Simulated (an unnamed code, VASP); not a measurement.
**TaSe2: VASP beside the unnamed code**

INCAR

```
SYSTEM = TaSe2
  PREC = Accurate
  ENCUT = 400
  EDIFF = 1E-6
  ISMEAR = 0
  SIGMA = 0.04
  LREAL = .FALSE.
  LASPH = .TRUE.
  NELM = 120
  ALGO = Normal
  ISIF = 2
  LWAVE = .FALSE.
  LCHARG = .TRUE.
  LDIPOL = .TRUE.
  IDIPOL = 3
  DIPOL = 0.5 0.5 0.630
  GGA = PS
  IVDW = 12
  LELF = .TRUE.
  LVHAR = .TRUE.
  LVACPOTAV = .TRUE.
  NBANDS = 18
  GGA_COMPAT = .FALSE.
  NELMDL = -8
```

File KPOINTS:

```
regular mesh
0
G
  12 12 1
  0 0 0
```

File POSCAR:

```
TaSe2
1.0
    3.3921900769      0.0000000000      0.0000000000
   -1.6960950385      2.9377227810      0.0000000000
    0.0000000000      0.0000000000     25.1800000000
Se Ta
2 1
Direct
    0.3333333333      0.6666666667      0.5641925893
    0.3333333333      0.6666666667      0.6968730659
    0.6666666667      0.3333333333      0.6303118026
```

Input for the unnamed code:

```yaml
crystal:
  lattice:
    - [3.3921900769, 0.0, 0.0]
    - [-1.6960950385, 2.937722781, 0.0]
    - [0.0, 0.0, 25.18]
  atoms:
    - { symbol: Se, position: [0.3333333333, 0.6666666667, 0.5641925893] }
    - { symbol: Ta, position: [0.6666666667, 0.3333333333, 0.6303118026] }
    - { symbol: Se, position: [0.3333333333, 0.6666666667, 0.6968730659] }
basis:
  ecutwfc: 420
kpoints:
  mp_grid: { grid: [12, 12, 1] }
hamiltonian:
  xc: pbesol
  dispersion: d3bj
  pseudopotentials: { kind: paw, paw: { folder: soft_1 } }
scf:
  occupations: { method: gaussian, width: 0.04 }
  n_extra_bands: 7
  max_iter: 160
output:
  forces: true
  eigenvalues: true
  write_density: true
  write_potential: true
  elf: true
  volumetric_format: npy
efield:
  axis: 3
  dipole_correction: true
```

Alike in both runs: task single point; functional PBEsol; dispersion D3(BJ); k mesh 12 × 12 × 1; occupations gaussian, width 0.04 eV; no spin polarisation.

|  | VASP | unnamed code |
| --- | --- | --- |
| version | VASP 6.6.1 | unnamed code |
| potentials or method | VASP PAW PBE potentials, release 64 (Se, Ta_pv), cutoff 400 eV | scalar-relativistic, plane waves, PAW |
| valence electrons in the cell | 23 | 45 |

```csv
,VASP,unnamed code,unnamed code less VASP
gap on the k mesh at the Fermi level (eV),none,none,-
rms of the force components (eV/Å),0.063,0.052,-0.0115
```

VASP's potentials were made for PBE, not for PBEsol, and the unnamed code warns of the same on its side. A gap of «none» marks a metal or a gap that the smearing closes. VASP's potentials hold 23 valence electrons a cell and the unnamed code's 45, so a difference there can come from the potentials and not from the codes. The unnamed code's warnings: xc potential rough in thin density.

Spin-orbit coupling is off throughout.

Time and hardware:

- unnamed code: 12 s of wall time on 2 threads of an Arm Neoverse V1, started by `dft run input.yaml --threads 2 --pin off --max-ram 5120MiB --backend cpu --events-out ev --progress --plain --runs-dir out`.

Each time is that of a single run on a host shared with other jobs, which can slow it. A run may also have computed things that aren't shown. The unnamed code was a development build.
